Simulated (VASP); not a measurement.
# NaH (Cmcm) in VASP: single point with r2SCAN

Aim: the single point of NaH with r2SCAN.

Everything below comes from runs of VASP 6.6.1. Logs are shortened: lines on timing, memory, paths and dates and some standing lists are left out, and cuts for length are marked.

## 1. The cell of the first run

Symmetry: Cmcm, No. 63, orthorhombic system. The conventional cell has a = 3.136 Å, b = 5.749 Å, c = 5.831 Å, α = 90.00°, β = 90.00°, γ = 90.00°. Within 3.3 Å of Na (site symmetry 2/m) lie 6 H at 2.35 to 2.39 Å and 8 Na at 2.92 to 3.27 Å. Within 3.3 Å of H (site symmetry m2m) lie 6 Na at 2.35 to 2.39 Å and 6 H at 3.14 to 3.27 Å.

## 2. Single point, r2SCAN (uniaxial x strain -5.5%)

POSCAR

```
NaH
1.0
    3.1356092921      0.0000000000      0.0000000000
   -1.5678046461      2.8744758159      0.0000000000
    0.0000000000      0.0000000000      5.8309537849
Na H
2 2
Direct
    0.0000000000      0.0000000000      0.0000000000
    0.0000000000      0.0000000000      0.5000000000
    0.3305132188      0.6610264376      0.2500000000
    0.6694867812      0.3389735624      0.7500000000
```

INCAR.step1

```
ALGO = Normal
EDIFF = 1E-4
ENCUT = 520
GGA = PE
ISMEAR = 0
LASPH = True
LCHARG = False
LREAL = False
LWAVE = True
NBANDS = 16
NELM = 80
PREC = Accurate
SIGMA = 0.01
```

INCAR.step2

```
ALGO = Normal
EDIFF = 1E-6
ENCUT = 520
ISIF = 2
ISMEAR = 0
ISTART = 1
LASPH = True
LCHARG = False
LMIXTAU = True
LREAL = False
LWAVE = False
METAGGA = R2SCAN
NBANDS = 16
NELM = 80
PREC = Accurate
SIGMA = 0.01
```

KPOINTS

```
k-points
0
Gamma
  12 12 4
```

Potentials or basis: VASP PAW PBE potentials, release 64 (Na_pv, H).

The run is started by

```console
cat potpaw_PBE.64/Na_pv/POTCAR potpaw_PBE.64/H/POTCAR > POTCAR
cp INCAR.step1 INCAR
mpirun -np 1 vasp_std > vasp.out
cp INCAR.step2 INCAR
mpirun -np 1 vasp_std > vasp.out
```

OUTCAR:

```text
EDIFF = 1E-6
   ENCUT = 520
   ISIF = 2
   ISMEAR = 0
   ISTART = 1
   LASPH = True
   LREAL = False
   METAGGA = R2SCAN
   NELM = 80
   PREC = Accurate

 ion  position               nearest neighbor table
   1  0.000  0.000  0.000-
   2  0.000  0.000  0.500-
   3  0.331  0.661  0.250-
   4  0.669  0.339  0.750-

  LATTYP: Found a base centered orthorhombic cell.
 ALAT       =     3.1356092921
 B/A-ratio  =     1.8334400419
 C/A-ratio  =     1.8595919458

  Lattice vectors:

 A1 = (   1.5678046461,  -2.8744758159,   0.0000000000)
 A2 = (   1.5678046460,   2.8744758159,   0.0000000000)
 A3 = (   0.0000000000,   0.0000000000,   5.8309537849)

Analysis of symmetry for initial positions (statically):
=====================================================================
 Subroutine PRICEL returns:
 Original cell was already a primitive cell.

 Routine SETGRP: Setting up the symmetry group for a
 base centered orthorhombic supercell.

 Subroutine GETGRP returns: Found  8 space group operations
 (whereof  4 operations were pure point group operations)
 out of a pool of  8 trial point group operations.

The static configuration has the point symmetry C_2h.
 The point group associated with its full space group is D_2h.

Analysis of symmetry for dynamics (positions and initial velocities):
=====================================================================
 Subroutine PRICEL returns:
 Original cell was already a primitive cell.

 Routine SETGRP: Setting up the symmetry group for a
 base centered orthorhombic supercell.

 Subroutine GETGRP returns: Found  8 space group operations
 (whereof  4 operations were pure point group operations)
 out of a pool of  8 trial point group operations.

The dynamic configuration has the point symmetry C_2h.
 The point group associated with its full space group is D_2h.

 Subroutine INISYM returns: Found  8 space group operations
 (whereof  4 operations are pure point group operations),
 and found     1 'primitive' translations

----------------------------------------------------------------------------------------

                                     Primitive cell

[... 90 lines left out ...]
   LSORBIT =      F    spin-orbit coupling
   LASPH  =      T    aspherical Exc in radial PAW
   ENCUT  =  520.0 eV  38.22 Ry    6.18 a.u.   5.83  6.09 10.84*2*pi/ulx,y,z
   NELM   =     80;   NELMIN=  2; NELMDL=  0     # of ELM steps
   EDIFF  = 0.1E-05   stopping-criterion for ELM
   LREAL  =      F    real-space projection
   EDIFFG = 0.1E-04   stopping-criterion for IOM
   NSW    =      0    number of steps for IOM
   IBRION =     -1    ionic relax: 0-MD 1-quasi-New 2-CG
   NFREE  =      0    steps in history (QN), initial steepest desc. (CG)
   ISIF   =      2    stress and relaxation
   ISYM   =      2    0-nonsym 1-usesym 2-fastsym
   POTIM  = 0.5000    time-step for ionic-motion
   TEBEG  =    0.0;   TEEND  =   0.0 temperature during run
   PSTRESS=    0.0 pullay stress
   NELECT =      16.0000    total number of electrons
   NUPDOWN=      -1.0000    fix difference up-down
   EMIN   =  10.00;   EMAX   =-10.00  energy-range for DOS
   EFERMI =   0.00;   METHOD = LEGACY
   ISMEAR =     0;   SIGMA  =   0.01  broadening in eV -4-tet -1-fermi 0-gaus
   EFERMI_NEDOS =   21; number of points for ismear=-14 and -15
   IALGO  =     38    algorithm
   IMIX   =      4    mixing-type and parameters
     AMIX     =   0.40;   BMIX     =  1.00
     AMIX_MAG =   1.60;   BMIX_MAG =  1.00
  volume/ion in A,a.u.               =      13.14        88.67
  Fermi-wavevector in a.u.,A,eV,Ry     =   1.101306  2.081167 16.502171  1.212875
  Thomas-Fermi vector in A             =   2.237731
   LORBIT       =      0    0 simple, 1 ext, 2 COOP (PROOUT), +10 PAW based schemes
   METAGGA = R2SCAN    functional components
   LHFCALC =     F    Hartree Fock is set to
   AEXX    =    0.0000 exact exchange contribution
   IVDW    =     0    specifies the selected vdW correction
   LEPSILON=     F    determine dielectric tensor
   LRPA    =     F    only Hartree local field effects (RPA)
 non-spin polarized calculation
 Gauss-broadening in eV      SIGMA  =   0.01
  energy-cutoff  :      520.00
  volume of cell :       52.56
 maximum number of plane-waves:      1434
   NGX = 11   NGY = 13   NGZ = 21

 number of electron      16.0000026 magnetization

 Free energy of the ion-electron system (eV)
  ---------------------------------------------------
  ext. energy  EPLUGINS =         0.00000000
  ---------------------------------------------------
  free energy    TOTEN  =       -14.99629929 eV

  energy without entropy =      -14.99629929  energy(sigma->0) =      -14.99629929

 E-fermi :  -1.0962     XC(G=0):  -8.4067

 val. band max:       -1.1455503161   @ k =   0.5000   0.2500   0.0000
 cond. band min:       2.7362240146   @ k =   0.0000   0.0000   0.0000
 fundamental gap:      3.8817743307
 Fermi energy:        -1.0962440482

 k-point     1 :       0.0000    0.0000    0.0000
  band No.  band energies     occupation
      1     -24.3118      2.00000
      2     -24.1594      2.00000
      3     -24.1591      2.00000
      4     -24.1431      2.00000
      5     -24.1417      2.00000
      6     -24.1180      2.00000
[... 433 lines left out ...]
      3     -24.2449      2.00000
      4     -24.2020      2.00000
      5     -24.1801      2.00000
      6     -24.1056      2.00000
[... 8 lines left out ...]
     15      14.7008      0.00000
     16      15.4122      0.00000

 [... further k-points ...]

------------------------ aborting loop because EDIFF is reached ----------------------------------------

  FORCE on cell =-STRESS in cart. coord.  units (eV):
  Direction    XX          YY          ZZ          XY          YZ          ZX
  --------------------------------------------------------------------------------------
  -------------------------------------------------------------------------------------
  Total        1.1137263      0.2415212     -0.0653504     -0.0000000      0.0000000      0.0000000
  in kB       33.9522726      7.3628460     -1.9922265     -0.0000000      0.0000000      0.0000000
  external PRESSURE =      13.1076307 kB  Pullay stress =       0.0000000 kB

 VOLUME and BASIS-vectors are now :
 -----------------------------------------------------------------------------
  energy-cutoff  :      520.00
  volume of cell :       52.56
      direct lattice vectors                 reciprocal lattice vectors
     3.135609292  0.000000000  0.000000000     0.318917284  0.173944758  0.000000000
    -1.567804646  2.874475816  0.000000000     0.000000000  0.347889516  0.000000000
     0.000000000  0.000000000  5.830953785     0.000000000  0.000000000  0.171498530

 POSITION                                       TOTAL-FORCE (eV/Angst)
 -----------------------------------------------------------------------------------
      0.00000      0.00000      0.00000         0.000000      0.000000      0.000000
      0.00000      0.00000      2.91548        -0.000000      0.000000      0.000000
     -0.00000      1.90010      1.45774         0.000000     -0.001099      0.000000
      1.56780      0.97437      4.37322        -0.000000      0.001099     -0.000000
 -----------------------------------------------------------------------------------
    total drift:                                0.000000     -0.000000      0.000000

  FREE ENERGIE OF THE ION-ELECTRON SYSTEM (eV)
  ---------------------------------------------------
  free  energy   TOTEN  =       -14.9962992946 eV

  energy  without entropy=      -14.9962992946  energy(sigma->0) =      -14.99629929
```

OUTCAR.step1:

```text
EDIFF = 1E-4
   ENCUT = 520
   GGA = PE
   ISMEAR = 0
[... 688 lines left out ...]
      0.00000      0.00000      0.00000         0.000000      0.000000      0.000000
      0.00000      0.00000      2.91548         0.000000      0.000000      0.000000
     -0.00000      1.90010      1.45774         0.000000     -0.000590     -0.000000
      1.56780      0.97437      4.37322        -0.000000      0.000590      0.000000
 -----------------------------------------------------------------------------------
    total drift:                                0.000000     -0.000000      0.000000

  FREE ENERGIE OF THE ION-ELECTRON SYSTEM (eV)
  ---------------------------------------------------
  free  energy   TOTEN  =        -9.9520413053 eV

  energy  without entropy=       -9.9520413053  energy(sigma->0) =       -9.95204131
```

OSZICAR.step1:

```text
N       E                     dE             d eps       ncg     rms          rms(c)
DAV:   1     0.114740145627E+03    0.11474E+03   -0.84783E+03  4168   0.109E+03
DAV:   2    -0.496297938760E+01   -0.11970E+03   -0.11518E+03  4520   0.306E+02
DAV:   3    -0.107674003434E+02   -0.58044E+01   -0.57933E+01  5264   0.697E+01
DAV:   4    -0.108417613045E+02   -0.74361E-01   -0.74356E-01  4888   0.895E+00
DAV:   5    -0.108430037703E+02   -0.12425E-02   -0.12425E-02  5288   0.109E+00    0.461E+00
DAV:   6    -0.101440469483E+02    0.69896E+00   -0.28135E-01  5800   0.408E+00    0.217E+00
DAV:   7    -0.994307334478E+01    0.20097E+00   -0.37145E-01  5904   0.314E+00    0.479E-01
DAV:   8    -0.995209281093E+01   -0.90195E-02   -0.20072E-02  4592   0.148E+00    0.111E-01
DAV:   9    -0.995209857322E+01   -0.57623E-05   -0.22401E-03  5600   0.572E-01    0.360E-02
DAV:  10    -0.995204130528E+01    0.57268E-04   -0.10531E-04  4328   0.758E-02
   1 F= -.99520413E+01 E0= -.99520413E+01  d E =-.631217E-50
```

It took 1.9 min on 1 thread of Intel Xeon 6975P-C (Granite Rapids), shared host; peak memory 0.22 GiB.

Results:

| Quantity | Value |
| --- | --- |
| Free energy | -14.9963 eV |
| Pressure | 1.3 GPa |
| Band gap on the k mesh | 3.88 eV (least direct gap 5.08 eV) |

Caveat: the cell differs from its parent crystal (uniaxial x strain -5.5%); the PAW data sets were made with another functional, which shifts forces and pressure a little.
